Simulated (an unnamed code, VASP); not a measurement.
## Two plane-wave programs on CsBr

```
Cs Br
1.0
     4.34621    0.00000    0.00000
     0.00000    4.34621    0.00000
     0.00000    0.00000    4.34621
Cs Br
1 1
Direct
  0.00000 0.00000 0.00000
  0.50000 0.50000 0.50000
```

Change from the starting cell: mode 4 frozen in at +0.000 Å, equal normal strain along x, y and z +0.0250.

Alike in both runs: task single point; functional PBEsol; k mesh 6 × 6 × 6; occupations gaussian, width 0.05 eV; no spin polarisation.

|  | VASP | unnamed code |
| --- | --- | --- |
| version | VASP 6.6.1 | unnamed code |
| potentials or method | VASP PAW PBE potentials, release 64 (Cs_sv, Br), cutoff 500 eV | scalar-relativistic, plane waves, PAW |
| valence electrons in the cell | 16 | 16 |

|  | VASP | unnamed code | unnamed code less VASP |
| --- | --- | --- | --- |
| gap on the k mesh at the Fermi level (eV) | 4.17 | 4.18 | +0.012 |
| least direct gap on the mesh (eV) | 4.18 | 4.19 | +0.008 |
| pressure (GPa) | -0.9 | -0.9 | -0.04 |

VASP's potentials were made for PBE, not for PBEsol.

Spin-orbit coupling is off throughout.

Time and hardware:

|  | VASP | unnamed code |
| --- | --- | --- |
| wall time | not given | 1.8 s |
| run on | 1 core | 1 thread |
| processor | Intel Xeon 8259CL | Arm Neoverse V2 |
| launch command | `mpirun -np 1 vasp_std > vasp.out` | `dft run input.yaml --threads 1 --pin off --max-ram 2048MiB --backend cpu --events-out ev --progress --plain --runs-dir out` |

Each run was timed once on a host shared with other jobs, which can slow it. A time includes anything else that the run computed. The unnamed code was a development build.
